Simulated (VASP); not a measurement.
A run of VASP 6.6.1 is set up as follows.

INCAR

```
SYSTEM = ZrSi15C15
PREC = Accurate ; ENCUT = 520
EDIFF = 1E-6 ; ISMEAR = -1
SIGMA = 0.01 ; LREAL = Auto
LASPH = .TRUE. ; NELM = 120
ALGO = Normal ; ISIF = 2
LWAVE = .FALSE. ; LCHARG = .FALSE.
GGA = PE ; NBANDS = 87
GGA_COMPAT = .FALSE.
```

The input KPOINTS:

```
regular mesh
0
G
  1 1 1
  0 0 0
```

The input POSCAR:

```
ZrSi15C15
1.0
    6.1879230300      0.0000000600      0.0000000000
   -3.0939615600      5.3588985100      0.0000000000
    0.0000000000      0.0000000000     10.1287833600
Si Zr C
15 1 15
Direct
    0.3283098579      0.1648669381      0.9393610487
   -0.0088881727     -0.0097639617      0.6937408116
   -0.0007599941      0.0015237948      0.1858895420
    0.3283127251      0.6640791026      0.9393594589
    0.1616956696      0.8311670723      0.4377831367
   -0.0088834426      0.5015113029      0.6937413245
   -0.0007464625      0.4983544701      0.1858879462
    0.8285141791      0.1645749309      0.9385714729
    0.7079696766      0.2958419326      0.4263149807
    0.4895811862     -0.0048868681      0.6907853797
    0.4950925206     -0.0021379207      0.1868663815
    0.8269130740      0.6637713519      0.9397149040
    0.7079473370      0.9127330077      0.4263227596
    0.4920497573      0.4963481614      0.6897304804
    0.4976711859      0.4991478751      0.1871911819
    0.1833891709      0.3420096579      0.4527223743
    0.3248203904      0.1614610967      0.7512324775
    0.1682771882      0.3344513356      0.2342790075
   -0.0063934923     -0.0033909779     -0.0021891461
    0.3248228791      0.6640073098      0.7512307655
    0.1615275504      0.8310817767      0.2485541243
   -0.0113981431      0.5205080808      0.5082922520
   -0.0063910796      0.4976351371     -0.0021891684
    0.8260489870      0.1633406227      0.7467298152
    0.6641109843      0.3314935625      0.2468314725
    0.4818132060     -0.0087629840      0.5029296443
    0.4965730029     -0.0013928437     -0.0013052462
    0.8221645899      0.6613969691      0.7533624514
    0.6640985568      0.8332377917      0.2468342811
   -0.0114050713     -0.0312734616      0.5082917599
    0.4971396623      0.4988884574     -0.0006941385
```

Potentials or basis: VASP PAW PBE potentials, release 64 (Si, Zr_sv, C).

Launch:

```console
$ cat potpaw_PBE.64/Si/POTCAR potpaw_PBE.64/Zr_sv/POTCAR potpaw_PBE.64/C/POTCAR > POTCAR
$ mpirun -np 1 vasp_gam > vasp.out
```

(1) What does it give for the band gap on the k mesh?

(2) Estimate the largest force.

(3) Estimate the pressure.

Results:

(1) 1.27 eV.

(2) 0.031 eV/Å.

(3) 8.6 GPa.

Caveat: the k points lie up to 1.17 Å⁻¹ apart.

Run time: the PBE single point behind this (31 atoms in its input) took 2.5 min of wall time on one MPI rank of Intel Xeon 8259CL. The host was shared, so the time is rough.
